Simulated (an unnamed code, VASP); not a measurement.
# Two plane-wave programs on Hg

Contents of INCAR:

```
SYSTEM = Hg
PREC = Accurate ; ENCUT = 520
EDIFF = 1E-6 ; ISMEAR = 0
SIGMA = 0.15 ; LREAL = .False.
LASPH = .True. ; NELM = 60
ALGO = Fast ; ISIF = 2
LWAVE = .False. ; LCHARG = .False.
GGA = PS ; NBANDS = 12
```

The input KPOINTS:

```
Automatic mesh
0
Gamma
  18 18 18
  0 0 0
```

File POSCAR:

```
Hg
1.0
   -2.0696950000      1.9869072000      1.8022580000
    2.0696950000     -1.9869072000      1.8022580000
    2.0696950000      1.9869072000     -1.8022580000
Hg
1
Direct
    0.0000000000      0.0000000000      0.0000000000
```

Input for the unnamed code:

```yaml
crystal:
  lattice:
    - [-2.069695, 1.9869072, 1.802258]
    - [2.069695, -1.9869072, 1.802258]
    - [2.069695, 1.9869072, -1.802258]
  atoms:
    - { symbol: Hg, position: [0.0, 0.0, 0.0] }
basis:
  ecutwfc: 420
kpoints:
  mp_grid: { grid: [18, 18, 18] }
hamiltonian:
  xc: pbesol
scf:
  occupations: { method: gaussian, width: 0.15 }
output:
  forces: true
  stress: true
  eigenvalues: true
```

Change from the starting cell: strain -0.0400 x Voigt [0, 1, 0, 0, 0, 0], atoms carried along.

Alike in both runs: task single point; functional PBEsol; k mesh 18 × 18 × 18; occupations gaussian, width 0.15 eV; no spin polarisation.

```csv
,VASP,unnamed code
version,VASP 6.6.1,unnamed code
potentials or method,"VASP PAW PBE potentials, release 64 (Hg)","scalar-relativistic, plane waves, PAW"
plane-wave cutoff (eV),520,420
valence electrons in the cell,12,20
```

|  | VASP | unnamed code | unnamed code less VASP |
| --- | --- | --- | --- |
| gap on the k mesh at the Fermi level (eV) | none | none | - |
| pressure (GPa) | -3.1 | -3.2 | -0.11 |
| traceless stress, the component that is largest in VASP (GPa) | 0.11 | 0.11 | -0.002 |

VASP's potentials were made for PBE, not for PBEsol. A gap of «none» marks a metal or a gap that the smearing closes. VASP's potentials hold 12 valence electrons a cell and the unnamed code's 20, so a difference there can come from the potentials and not from the codes.

Neither program's run includes spin-orbit coupling.
